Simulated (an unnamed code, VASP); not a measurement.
# SiO2: VASP beside the unnamed code

File INCAR:

```
SYSTEM = SiO2
  PREC = Accurate
  ENCUT = 520
  EDIFF = 1E-6
  ISMEAR = 0
  SIGMA = 0.05
  LREAL = .False.
  LASPH = .True.
  NELM = 80
  ALGO = Normal
  ISIF = 2
  LWAVE = .False.
  LCHARG = .True.
  GGA = CA
  LELF = .True.
  LVHAR = .True.
  NBANDS = 25
```

The input KPOINTS:

```
regular mesh
0
Gamma
  6 6 8
  0 0 0
```

The input POSCAR:

```
SiO2
1.0
    4.2798000000      0.0000000000      0.0000000000
    0.0000000000      4.2798000000      0.0000000000
    0.0000000000      0.0000000000      2.9168000000
Si O
2 4
Direct
    0.5000000000      0.5000000000      0.5000000000
    0.0000000000      0.0000000000      0.0000000000
    0.6944252994      0.6944252994      0.0000000000
    0.1944252994      0.8055747006      0.5000000000
    0.3055747006      0.3055747006      0.0000000000
    0.8055747006      0.1944252994      0.5000000000
```

Input for the unnamed code:

```yaml
crystal:
  lattice:
    - [4.2798, 0.0, 0.0]
    - [0.0, 4.2798, 0.0]
    - [0.0, 0.0, 2.9168]
  atoms:
    - { symbol: Si, position: [0.5, 0.5, 0.5] }
    - { symbol: Si, position: [0.0, 0.0, 0.0] }
    - { symbol: O, position: [0.6944252994, 0.6944252994, 0.0] }
    - { symbol: O, position: [0.1944252994, 0.8055747006, 0.5] }
    - { symbol: O, position: [0.3055747006, 0.3055747006, 0.0] }
    - { symbol: O, position: [0.8055747006, 0.1944252994, 0.5] }
basis:
  ecutwfc: 520.0
kpoints:
  mp_grid: { grid: [6, 6, 8] }
hamiltonian:
  xc: lda
  pseudopotentials: { kind: paw, paw: { folder: soft_1 } }
scf:
  occupations: { method: gaussian, width: 0.05 }
output:
  forces: true
  stress: true
  eigenvalues: true
```

Alike in both runs: task single point; functional LDA; k mesh 6 × 6 × 8; occupations gaussian, width 0.05 eV; no spin polarisation.

|  | VASP | unnamed code |
| --- | --- | --- |
| version | VASP 6.6.1 | unnamed code |
| potentials or method | VASP PAW LDA potentials, release 64 (Si, O), cutoff 520 eV | scalar-relativistic, plane waves, PAW |
| valence electrons in the cell | 32 | 32 |

VASP gave:

```
gap on the k mesh at the Fermi level (eV) : 3.06
least direct gap on the mesh (eV)         : 3.06
rms of the force components (eV/Å)        : 0.082
```

Task: Which values does the unnamed code return?

Result: gap on the k mesh at the Fermi level (eV): 3.06; least direct gap on the mesh (eV): 3.06; rms of the force components (eV/Å): 0.086.

LDA's correlation is that of Perdew and Zunger in VASP and of Perdew and Wang (1992) in the unnamed code. Atom by atom the forces differ by 0.004 eV/Å (rms over components).

Cost of the runs:

|  | VASP | unnamed code |
| --- | --- | --- |
| wall time | not given | 4.9 s |
| run on | 1 core | 2 threads |
| processor | AMD EPYC 7R13 | Arm Neoverse N1 |
| launch command | `mpirun -np 1 vasp_std > vasp.out` | `dft run input.yaml --threads 2 --pin off --max-ram 4096MiB --backend cpu --events-out ev --progress --plain --runs-dir out` |

Each run was timed once on a shared host, so it is rough. A run may also have computed things that aren't shown. The unnamed code was a development build.
